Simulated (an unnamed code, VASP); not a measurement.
Al3BP4: VASP beside the unnamed code

POSCAR

```
Al3BP4
1.0
    6.1656909052     -1.8447831363      0.0297334774
    6.1656909052      1.8447831363      0.0297334774
   -1.0904634143      0.0000000000      6.3910057457
B Al P
1 3 4
Direct
   -0.0011609864     -0.0011609864     -0.0049900615
    0.4991226052      0.4991226052      0.5010275118
    0.2537008434      0.2537008434      0.7623715966
    0.7461128139      0.7461128139      0.2354749578
    0.5517983475      0.5517983475      0.1541558206
    0.0592921350      0.0592921350      0.7220005506
    0.8351288450      0.8351288450      0.9440754182
    0.3060053964      0.3060053964      0.4358842059
```

INCAR.step1

```
SYSTEM = Al3BP4
PREC     = Accurate       ! precision mode
ENCUT    = 520            ! plane-wave cutoff, eV
EDIFF    = 1E-5           ! SCF threshold, eV
ISMEAR   = 0              ! smearing method
SIGMA    = 0.01           ! smearing width, eV
LREAL    = .FALSE.        ! projectors in reciprocal space
LASPH    = .TRUE.         ! aspherical terms in the spheres
NELM     = 100            ! most SCF steps
ALGO     = Normal         ! electronic algorithm
ISIF     = 2              ! what is computed and relaxed
LWAVE    = .TRUE.         ! write WAVECAR
LCHARG   = .FALSE.        ! write CHGCAR
GGA      = PE             ! functional
NBANDS   = 26             ! bands
```

Contents of INCAR.step2:

```
SYSTEM = Al3BP4
PREC     = Accurate       ! precision mode
ENCUT    = 520            ! plane-wave cutoff, eV
EDIFF    = 1E-7           ! SCF threshold, eV
ISMEAR   = 0              ! smearing method
SIGMA    = 0.01           ! smearing width, eV
LREAL    = .FALSE.        ! projectors in reciprocal space
LASPH    = .TRUE.         ! aspherical terms in the spheres
NELM     = 100            ! most SCF steps
ALGO     = Normal         ! electronic algorithm
ISIF     = 2              ! what is computed and relaxed
LWAVE    = .FALSE.        ! write WAVECAR
LCHARG   = .FALSE.        ! write CHGCAR
GGA      = PE             ! functional
LHFCALC  = .TRUE.         ! exact exchange
AEXX     = 0.25           ! exact-exchange fraction
PRECFOCK = Fast         
ISTART   = 1            
NBANDS   = 26             ! bands
```

Contents of KPOINTS:

```
Automatic mesh
0
G
  4 4 2
  0 0 0
```

Input for the unnamed code:

```yaml
crystal:
  lattice:
    - [6.1656909052, -1.8447831363, 0.0297334774]
    - [6.1656909052, 1.8447831363, 0.0297334774]
    - [-1.0904634143, 0.0, 6.3910057457]
  atoms:
    - { symbol: B, position: [-0.0011609864, -0.0011609864, -0.0049900615] }
    - { symbol: Al, position: [0.4991226052, 0.4991226052, 0.5010275118] }
    - { symbol: Al, position: [0.2537008434, 0.2537008434, 0.7623715966] }
    - { symbol: Al, position: [0.7461128139, 0.7461128139, 0.2354749578] }
    - { symbol: P, position: [0.5517983475, 0.5517983475, 0.1541558206] }
    - { symbol: P, position: [0.059292135, 0.059292135, 0.7220005506] }
    - { symbol: P, position: [0.835128845, 0.835128845, 0.9440754182] }
    - { symbol: P, position: [0.3060053964, 0.3060053964, 0.4358842059] }
kpoints:
  mp_grid: { grid: [4, 4, 2] }
  band_path:
    path:
      - [0.0, 0.0, 0.0]
      - [-0.2729940634, 0.2729940634, 0.0]
      - [0.2729940634, 0.7270059366, 0.0]
      - [0.5, 0.5, 0.0]
      - [0.5, 0.5, -0.5]
      - [0.2658460426, 0.7341539574, -0.5]
      - [-0.2658460426, 0.2658460426, -0.5]
      - [0.0, 0.0, -0.5]
      - [0.0, 0.5, -0.5]
      - [0.440104, 0.440104, -0.101563]
      - [0.375, 0.375, -0.25]
    npoints: 1
hamiltonian:
  xc: pbe0
scf:
  occupations: { method: fixed }
  n_extra_bands: 6
output:
  forces: true
  stress: true
  eigenvalues: true
```

Alike in both runs: task single point; functional PBE0; k mesh 4 × 4 × 2; no spin polarisation.

```csv
,VASP,unnamed code
version,VASP 6.6.1,unnamed code
potentials or method,"VASP PAW PBE potentials, release 64 (B, Al, P)","plane waves, PAW"
plane-wave cutoff (eV),520,420
occupations,"gaussian, width 0.01 eV",fixed
valence electrons in the cell,32,32
```

The unnamed code gave:

```
gap on the k mesh at the Fermi level (eV)                     : 2.53
pressure (GPa)                                                : -0.6
traceless stress, the component that is largest in VASP (GPa) : 0.43
rms of the force components (eV/Å)                            : 0.037
```

**Question.** Which values does VASP return?

**Answer.** gap on the k mesh at the Fermi level (eV): 2.56; pressure (GPa): -0.9; traceless stress, the component that is largest in VASP (GPa): 0.48; rms of the force components (eV/Å): 0.036.

Atom by atom the forces differ by 0.004 eV/Å (rms over components). The unnamed code's warnings: stress exchange threshold loose, stress scf threshold loose.

The k mesh is coarse, so the values compare programs but aren't converged.

How long it took:

- unnamed code: 46 s of wall time on 4 threads of an Intel Xeon 6975P-C (Granite Rapids), started by `dft run input.yaml --threads 4 --pin off --max-ram 6451MiB --backend cpu --events-out ev --progress --plain --runs-dir out`.

Each run was timed once on a shared host, so it is rough. A run may also have computed things that aren't shown. The unnamed code was a development build. These times show the scale of the cost.
